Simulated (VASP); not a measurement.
# KBr (Fm-3m) in VASP: notebook

Runs on KBr. Level: PBEsol. Tasks: single point.

Everything below comes from runs of VASP 6.6.1. Logs are shortened: lines on timing, memory, paths and dates and some standing lists are left out, and cuts for length are marked.

## Step 1: The cell of the first run

It takes space group Fm-3m (No. 225, cubic). Conventional cell: a = 5.772 Å, b = 5.772 Å, c = 5.772 Å, α = 90.00°, β = 90.00°, γ = 90.00°. Within 3.8 Å of K (site symmetry m-3m) lie 6 Br at 2.89 Å. Br (site symmetry m-3m) has 6 K at 2.89 Å within 3.8 Å.

## Step 2: Single point, PBEsol

The input, INCAR:

```
SYSTEM = KBr
ALGO     = Normal         ! electronic algorithm
EDIFF    = 1E-6           ! SCF threshold, eV
ENCUT    = 520            ! plane-wave cutoff, eV
GGA      = PS             ! functional
ISIF     = 2              ! what is computed and relaxed
ISMEAR   = 0              ! smearing method
LASPH    = .True.         ! aspherical terms in the spheres
LCHARG   = .False.        ! write CHGCAR
LREAL    = .False.        ! projectors in reciprocal space
LWAVE    = .False.        ! write WAVECAR
NBANDS   = 15             ! bands
NELM     = 60             ! most SCF steps
PREC     = Accurate       ! precision mode
SIGMA    = 0.01           ! smearing width, eV
```

The input, KPOINTS:

```
k-points
0
Gamma
  6 6 6
  0 0 0
```

The input, POSCAR:

```
KBr
1.0
    0.0000000000      2.8860910002      2.8860910002
    2.8860910002      0.0000000000      2.8860910002
    2.8860910002      2.8860910002      0.0000000000
K Br
1 1
Direct
    0.0000000000      0.0000000000      0.0000000000
    0.5000000000      0.5000000000      0.5000000000
```

Potentials or basis: VASP PAW PBE potentials, release 64 (K_sv, Br).

Run with:

```sh
cat potpaw_PBE.64/K_sv/POTCAR potpaw_PBE.64/Br/POTCAR > POTCAR
mpirun -np 1 vasp_std > vasp.out
```

OUTCAR:

```text
SYSTEM = KBr
   EDIFF = 1E-6
   ENCUT = 520
   GGA = PS
   ISIF = 2
   ISMEAR = 0
   LASPH = .True.
   LREAL = .False.
   NELM = 60
   PREC = Accurate

 ion  position               nearest neighbor table
   1  0.000  0.000  0.000-   2 2.89   2 2.89   2 2.89   2 2.89   2 2.89   2 2.89
   2  0.500  0.500  0.500-   1 2.89   1 2.89   1 2.89   1 2.89   1 2.89   1 2.89

  LATTYP: Found a face centered cubic cell.
 ALAT       =     5.7721820004

  Lattice vectors:

 A1 = (   0.0000000000,   2.8860910002,   2.8860910002)
 A2 = (   2.8860910002,   0.0000000000,   2.8860910002)
 A3 = (   2.8860910002,   2.8860910002,   0.0000000000)

Analysis of symmetry for initial positions (statically):
=====================================================================
 Subroutine PRICEL returns:
 Original cell was already a primitive cell.

 Routine SETGRP: Setting up the symmetry group for a
 face centered cubic supercell.

 Subroutine GETGRP returns: Found 48 space group operations
 (whereof 48 operations were pure point group operations)
 out of a pool of 48 trial point group operations.

The static configuration has the point symmetry O_h .

Analysis of symmetry for dynamics (positions and initial velocities):
=====================================================================
 Subroutine PRICEL returns:
 Original cell was already a primitive cell.

 Routine SETGRP: Setting up the symmetry group for a
 face centered cubic supercell.

 Subroutine GETGRP returns: Found 48 space group operations
 (whereof 48 operations were pure point group operations)
 out of a pool of 48 trial point group operations.

The dynamic configuration has the point symmetry O_h .

 Subroutine INISYM returns: Found 48 space group operations
 (whereof 48 operations are pure point group operations),
 and found     1 'primitive' translations

----------------------------------------------------------------------------------------

                                     Primitive cell

  volume of cell :      48.0795

  direct lattice vectors                    reciprocal lattice vectors
     0.000000000  2.886091000  2.886091000    -0.173244711  0.173244711  0.173244711
     2.886091000  0.000000000  2.886091000     0.173244711 -0.173244711  0.173244711
     2.886091000  2.886091000  0.000000000     0.173244711  0.173244711 -0.173244711

  length of vectors
     4.081549035  4.081549035  4.081549035     0.300068641  0.300068641  0.300068641

  position of ions in fractional coordinates (direct lattice)
[... 80 lines left out ...]
   PSTRESS=    0.0 pullay stress
   NELECT =      16.0000    total number of electrons
   NUPDOWN=      -1.0000    fix difference up-down
   EMIN   =  10.00;   EMAX   =-10.00  energy-range for DOS
   EFERMI =   0.00;   METHOD = LEGACY
   ISMEAR =     0;   SIGMA  =   0.01  broadening in eV -4-tet -1-fermi 0-gaus
   EFERMI_NEDOS =   21; number of points for ismear=-14 and -15
   IALGO  =     38    algorithm
   IMIX   =      4    mixing-type and parameters
     AMIX     =   0.40;   BMIX     =  1.00
     AMIX_MAG =   1.60;   BMIX_MAG =  1.00
  volume/ion in A,a.u.               =      24.04       162.23
  Fermi-wavevector in a.u.,A,eV,Ry     =   1.134475  2.143846 17.511144  1.287033
  Thomas-Fermi vector in A             =   2.271179
   LORBIT       =      0    0 simple, 1 ext, 2 COOP (PROOUT), +10 PAW based schemes
   GGA     = PS    functional components
   LHFCALC =     F    Hartree Fock is set to
   AEXX    =    0.0000 exact exchange contribution
   IVDW    =     0    specifies the selected vdW correction
   LEPSILON=     F    determine dielectric tensor
   LRPA    =     F    only Hartree local field effects (RPA)
 non-spin polarized calculation
 Gauss-broadening in eV      SIGMA  =   0.01
  energy-cutoff  :      520.00
  volume of cell :       48.08
 maximum number of plane-waves:      1308
   NGX = 15   NGY = 15   NGZ = 15

 number of electron      15.9999996 magnetization

 Free energy of the ion-electron system (eV)
  ---------------------------------------------------
  ext. energy  EPLUGINS =         0.00000000
  ---------------------------------------------------
  free energy    TOTEN  =        -5.72326893 eV

  energy without entropy =       -5.72326893  energy(sigma->0) =       -5.72326893

 E-fermi :   0.4239     XC(G=0):  -9.3467

 val. band max:        0.3478643137   @ k =   0.0000   0.0000   0.0000
 cond. band min:       5.1307559106   @ k =   0.5000   0.5000   0.0000
 fundamental gap:      4.7828915969
 Fermi energy:         0.4239444712

 k-point     1 :       0.0000    0.0000    0.0000
  band No.  band energies     occupation
      1     -26.7378      2.00000
      2     -12.6994      2.00000
      3     -10.3106      2.00000
      4     -10.3106      2.00000
      5     -10.3106      2.00000
      6       0.3479      2.00000
      7       0.3479      2.00000
      8       0.3479      2.00000
      9       5.9476      0.00000
     10       7.5307      0.00000
     11       7.5307      0.00000
     12       7.5307      0.00000
     13       8.6986      0.00000
     14       8.6986      0.00000
[... 257 lines left out ...]
      2     -12.6580      2.00000
      3     -10.7046      2.00000
      4     -10.5608      2.00000
      5     -10.1361      2.00000
      6      -0.7396      2.00000
      7      -0.6418      2.00000
      8      -0.3686      2.00000
      9       6.3942      0.00000
     10       9.2930      0.00000
     11       9.7089      0.00000
     12      10.9851      0.00000
     13      11.5891      0.00000
     14      12.2697      0.00000
     15      13.6634      0.00000

------------------------ aborting loop because EDIFF is reached ----------------------------------------

  FORCE on cell =-STRESS in cart. coord.  units (eV):
  Direction    XX          YY          ZZ          XY          YZ          ZX
  --------------------------------------------------------------------------------------
  -------------------------------------------------------------------------------------
  Total        4.5947134      4.5947134      4.5947134      0.0000000      0.0000000      0.0000000
  in kB      153.1119022    153.1119022    153.1119022      0.0000000      0.0000000      0.0000000
  external PRESSURE =     153.1119022 kB  Pullay stress =       0.0000000 kB

 VOLUME and BASIS-vectors are now :
 -----------------------------------------------------------------------------
  energy-cutoff  :      520.00
  volume of cell :       48.08
      direct lattice vectors                 reciprocal lattice vectors
     0.000000000  2.886091000  2.886091000    -0.173244711  0.173244711  0.173244711
     2.886091000  0.000000000  2.886091000     0.173244711 -0.173244711  0.173244711
     2.886091000  2.886091000  0.000000000     0.173244711  0.173244711 -0.173244711

 POSITION                                       TOTAL-FORCE (eV/Angst)
 -----------------------------------------------------------------------------------
      0.00000      0.00000      0.00000        -0.000000      0.000000      0.000000
      2.88609      2.88609      2.88609         0.000000     -0.000000     -0.000000
 -----------------------------------------------------------------------------------
    total drift:                               -0.000000      0.000000      0.000000

  FREE ENERGIE OF THE ION-ELECTRON SYSTEM (eV)
  ---------------------------------------------------
  free  energy   TOTEN  =        -5.7232689286 eV

  energy  without entropy=       -5.7232689286  energy(sigma->0) =       -5.72326893
```

Run time: 11 s. Hardware: 1 thread of Intel Xeon Platinum 8488C (Sapphire Rapids), shared host; peak memory 0.16 GiB.

Results:

| Quantity | Value |
| --- | --- |
| Free energy | -5.7233 eV |
| Pressure | 15.3 GPa |
| Band gap on the k mesh | 4.78 eV (least direct gap 5.19 eV) |

Caveat: the cell stands under pressure; the PAW data sets were made with another functional, which shifts forces and pressure a little.

## Step 3: Single point, PBEsol

This run uses another cell than the first one, of 25.91 Å³/atom.

The input, INCAR:

```
SYSTEM = KBr
  ALGO = Normal
  EDIFF = 1E-6
  ENCUT = 520
  GGA = PS
  ISIF = 2
  ISMEAR = 0
  LASPH = .True.
  LCHARG = .True.
  LELF = .True.
  LREAL = .False.
  LVHAR = .True.
  LWAVE = .False.
  NBANDS = 15
  NELM = 100
  PREC = Accurate
  SIGMA = 0.01
```

KPOINTS is that of step 2.

The input, POSCAR:

```
KBr
1.0
    0.0000000000      2.9590403005      2.9590403005
    2.9590403005      0.0000000000      2.9590403005
    2.9590403005      2.9590403005      0.0000000000
K Br
1 1
Direct
    0.0000000000      0.0000000000      0.0000000000
    0.5000000000      0.5000000000      0.5000000000
```

Potentials or basis: VASP PAW PBE potentials, release 64 (K_sv, Br).

Run with:

```sh
cat potpaw_PBE.64/K_sv/POTCAR potpaw_PBE.64/Br/POTCAR > POTCAR
mpirun -np 1 vasp_std > vasp.out
```

Wall time 12 s (1 thread of Intel Xeon Platinum 8488C (Sapphire Rapids), shared host); peak memory 0.17 GiB.

The run converged. Its results:

* Free energy: -6.0184 eV
* Pressure: 10.2 GPa
* Band gap on the k mesh: 5.04 eV (least direct gap 5.29 eV)

Levels at points of the mesh, in eV from the valence-band top:
```tsv
k point	band 4	band 5	band 6	band 7	band 8	band 9	band 10	band 11	band 12	band 13
(0.00, 0.00, 0.00)	-10.69	-10.69	0.00	0.00	0.00	5.29	7.31	7.31	7.31	8.41
(0.50, 0.00, 0.00)	-10.70	-10.13	-2.05	-0.75	-0.75	7.03	9.14	10.42	10.42	10.96
(0.50, 0.50, 0.00)	-10.83	-10.83	-1.16	-0.39	-0.39	5.04	8.35	9.69	10.82	11.26
```

Caveat: the cell stands under pressure; the PAW data sets were made with another functional, which shifts forces and pressure a little.

## Step 4: Single point, PBEsol

This run uses another cell than the first one, of 27.47 Å³/atom.

The input, INCAR:

```
SYSTEM = KBr
PREC     = Accurate       ! precision mode
ENCUT    = 520            ! plane-wave cutoff, eV
EDIFF    = 1E-6           ! SCF threshold, eV
ISMEAR   = 0              ! smearing method
SIGMA    = 0.01           ! smearing width, eV
LREAL    = .FALSE.        ! projectors in reciprocal space
LASPH    = .TRUE.         ! aspherical terms in the spheres
NELM     = 100            ! most SCF steps
ALGO     = Normal         ! electronic algorithm
ISIF     = 2              ! what is computed and relaxed
LWAVE    = .FALSE.        ! write WAVECAR
LCHARG   = .FALSE.        ! write CHGCAR
GGA      = PS             ! functional
NBANDS   = 15             ! bands
```

The input, KPOINTS:

```
Automatic mesh
0
G
  6 6 6
  0 0 0
```

The input, POSCAR:

```
KBr
1.0
    0.0000000000      3.0171591813      3.0171591813
    3.0171591813      0.0000000000      3.0171591813
    3.0171591813      3.0171591813      0.0000000000
K Br
1 1
Direct
    0.0000000000      0.0000000000      0.0000000000
    0.5000000000      0.5000000000      0.5000000000
```

Potentials or basis: VASP PAW PBE potentials, release 64 (K_sv, Br).

Run with:

```sh
cat potpaw_PBE.64/K_sv/POTCAR potpaw_PBE.64/Br/POTCAR > POTCAR
mpirun -np 1 vasp_std > vasp.out
```

OUTCAR:

```text
SYSTEM = KBr
   PREC = Accurate
   ENCUT = 520
   EDIFF = 1E-6
   ISMEAR = 0
   LREAL = .FALSE.
   LASPH = .TRUE.
   NELM = 100
   ISIF = 2
   GGA = PS

 ion  position               nearest neighbor table
   1  0.000  0.000  0.000-   2 3.02   2 3.02   2 3.02   2 3.02   2 3.02   2 3.02
   2  0.500  0.500  0.500-   1 3.02   1 3.02   1 3.02   1 3.02   1 3.02   1 3.02

  LATTYP: Found a face centered cubic cell.
 ALAT       =     6.0343183626

  Lattice vectors:

 A1 = (   0.0000000000,   3.0171591813,   3.0171591813)
 A2 = (   3.0171591813,   0.0000000000,   3.0171591813)
 A3 = (   3.0171591813,   3.0171591813,   0.0000000000)

Analysis of symmetry for initial positions (statically):
=====================================================================
 Subroutine PRICEL returns:
 Original cell was already a primitive cell.

 Routine SETGRP: Setting up the symmetry group for a
 face centered cubic supercell.

 Subroutine GETGRP returns: Found 48 space group operations
 (whereof 48 operations were pure point group operations)
 out of a pool of 48 trial point group operations.

The static configuration has the point symmetry O_h .

Analysis of symmetry for dynamics (positions and initial velocities):
[... 168 lines left out ...]
     10       6.8673      0.00000
     11       6.8673      0.00000
     12       6.8673      0.00000
     13       7.9128      0.00000
     14       7.9128      0.00000
[... 257 lines left out ...]
      2     -13.2075      2.00000
      3     -11.5001      2.00000
      4     -11.4134      2.00000
      5     -11.1448      2.00000
      6      -1.5047      2.00000
      7      -1.3091      2.00000
      8      -1.1568      2.00000
      9       5.7547      0.00000
     10       8.2308      0.00000
     11       8.3595      0.00000
     12       9.6594      0.00000
     13      10.2206      0.00000
     14      11.0734      0.00000
     15      12.0951      0.00000

------------------------ aborting loop because EDIFF is reached ----------------------------------------

  FORCE on cell =-STRESS in cart. coord.  units (eV):
  Direction    XX          YY          ZZ          XY          YZ          ZX
  --------------------------------------------------------------------------------------
  -------------------------------------------------------------------------------------
  Total        2.4578821      2.4578821      2.4578821     -0.0000000     -0.0000000     -0.0000000
  in kB       71.6880836     71.6880836     71.6880836     -0.0000000     -0.0000000     -0.0000000
  external PRESSURE =      71.6880836 kB  Pullay stress =       0.0000000 kB

 VOLUME and BASIS-vectors are now :
 -----------------------------------------------------------------------------
  energy-cutoff  :      520.00
  volume of cell :       54.93
      direct lattice vectors                 reciprocal lattice vectors
     0.000000000  3.017159181  3.017159181    -0.165718800  0.165718800  0.165718800
     3.017159181  0.000000000  3.017159181     0.165718800 -0.165718800  0.165718800
     3.017159181  3.017159181  0.000000000     0.165718800  0.165718800 -0.165718800

 POSITION                                       TOTAL-FORCE (eV/Angst)
 -----------------------------------------------------------------------------------
      0.00000      0.00000      0.00000        -0.000000      0.000000     -0.000000
      3.01716      3.01716      3.01716         0.000000     -0.000000      0.000000
 -----------------------------------------------------------------------------------
    total drift:                                0.000000     -0.000000     -0.000000

  FREE ENERGIE OF THE ION-ELECTRON SYSTEM (eV)
  ---------------------------------------------------
  free  energy   TOTEN  =        -6.1864796630 eV

  energy  without entropy=       -6.1864796630  energy(sigma->0) =       -6.18647966
```

OSZICAR:

```text
N       E                     dE             d eps       ncg     rms          rms(c)
DAV:   1     0.104852276967E+03    0.10485E+03   -0.73254E+03   480   0.982E+02
DAV:   2    -0.743593821309E+00   -0.10560E+03   -0.96114E+02   628   0.247E+02
DAV:   3    -0.615313226201E+01   -0.54095E+01   -0.53817E+01   634   0.481E+01
DAV:   4    -0.632585340487E+01   -0.17272E+00   -0.17269E+00   714   0.764E+00
DAV:   5    -0.632703922263E+01   -0.11858E-02   -0.11858E-02   641   0.725E-01    0.558E+00
DAV:   6    -0.619364620236E+01    0.13339E+00   -0.15956E-01   571   0.239E+00    0.404E+00
DAV:   7    -0.618344992588E+01    0.10196E-01   -0.94506E-02   606   0.187E+00    0.145E+00
DAV:   8    -0.618611134201E+01   -0.26614E-02   -0.10304E-02   538   0.873E-01    0.176E-01
DAV:   9    -0.618624146897E+01   -0.13013E-03   -0.29558E-04   627   0.113E-01    0.928E-02
DAV:  10    -0.618647801328E+01   -0.23654E-03   -0.27018E-04   536   0.981E-02    0.500E-02
DAV:  11    -0.618647889120E+01   -0.87792E-06   -0.20321E-05   634   0.385E-02    0.548E-03
DAV:  12    -0.618647966300E+01   -0.77180E-06   -0.17090E-06   541   0.962E-03
   1 F= -.61864797E+01 E0= -.61864797E+01  d E =-.137033E-27
```

stdout:

```text
POSCAR found type information on POSCAR K Br
 POSCAR found :  2 types and       2 ions
 scaLAPACK will be used
 -----------------------------------------------------------------------------
|                                                                             |
|                                                                             |
|     You enforced a specific xc type in the INCAR file but a different       |
|     I HOPE YOU KNOW WHAT YOU ARE DOING!                                     |
|                                                                             |
 -----------------------------------------------------------------------------

 LDA part: xc-table for (Slater+PW92), standard interpolation
 POSCAR, INCAR and KPOINTS ok, starting setup
 FFT: planning ... GRIDC
 FFT: planning ... GRID_SOFT
 FFT: planning ... GRID
 WAVECAR not read
 entering main loop
```

Wall time 14 s (1 thread of Intel Xeon Platinum 8488C (Sapphire Rapids), shared host); peak memory 0.17 GiB.

Results:

| Item | Value |
| --- | --- |
| Free energy | -6.1865 eV |
| Pressure | 7.2 GPa |
| Band gap on the k mesh | 5.07 eV |

Caveat: the cell stands under pressure; the PAW data sets were made with another functional, which shifts forces and pressure a little. A k mesh can miss the band edges.

## Step 5: Single point, PBEsol

This run uses another cell than the first one, of 29.67 Å³/atom.

The input, INCAR:

```
SYSTEM = KBr
PREC = Accurate
ENCUT = 520
EDIFF = 1E-6
ISMEAR = 0
SIGMA = 0.01
LREAL = .False.
LASPH = .True.
NELM = 60
ALGO = Normal
ISIF = 2
LWAVE = .False.
LCHARG = .False.
GGA = PS
NBANDS = 15
```

The input, KPOINTS:

```
regular mesh
0
Gamma
  6 6 6
  0 0 0
```

The input, POSCAR:

```
KBr
1.0
    0.0000000000      3.0956955306      3.0956955306
    3.0956955306      0.0000000000      3.0956955306
    3.0956955306      3.0956955306      0.0000000000
K Br
1 1
Direct
    0.0000000000      0.0000000000      0.0000000000
    0.5000000000      0.5000000000      0.5000000000
```

Run with:

```sh
cat potpaw_PBE.64/K_sv/POTCAR potpaw_PBE.64/Br/POTCAR > POTCAR
mpirun -np 1 vasp_std > vasp.out
```

It took 17 s on 1 thread of Intel Xeon Platinum 8488C (Sapphire Rapids), shared host; peak memory 0.2 GiB.

Results (log left out):

```yaml
Free_energy: -6.3389 eV
Pressure: 4.1 GPa
Band_gap_on_the_k_mesh: 4.81 eV
```

Levels at points of the mesh, in eV from the valence-band top:
| k point | band 6 | band 7 | band 8 | band 9 | band 10 | band 11 |
| --- | --- | --- | --- | --- | --- | --- |
| (0.00, 0.00, 0.00) | 0.00 | 0.00 | 0.00 | 4.81 | 7.46 | 7.46 |
| (0.50, 0.00, 0.00) | -1.66 | -0.54 | -0.54 | 6.80 | 8.77 | 10.17 |
| (0.50, 0.50, 0.00) | -1.04 | -0.36 | -0.36 | 5.41 | 7.80 | 9.58 |

Caveat: the cell stands under pressure; the PAW data sets were made with another functional, which shifts forces and pressure a little.

(Part 1 of 2 ends here.)
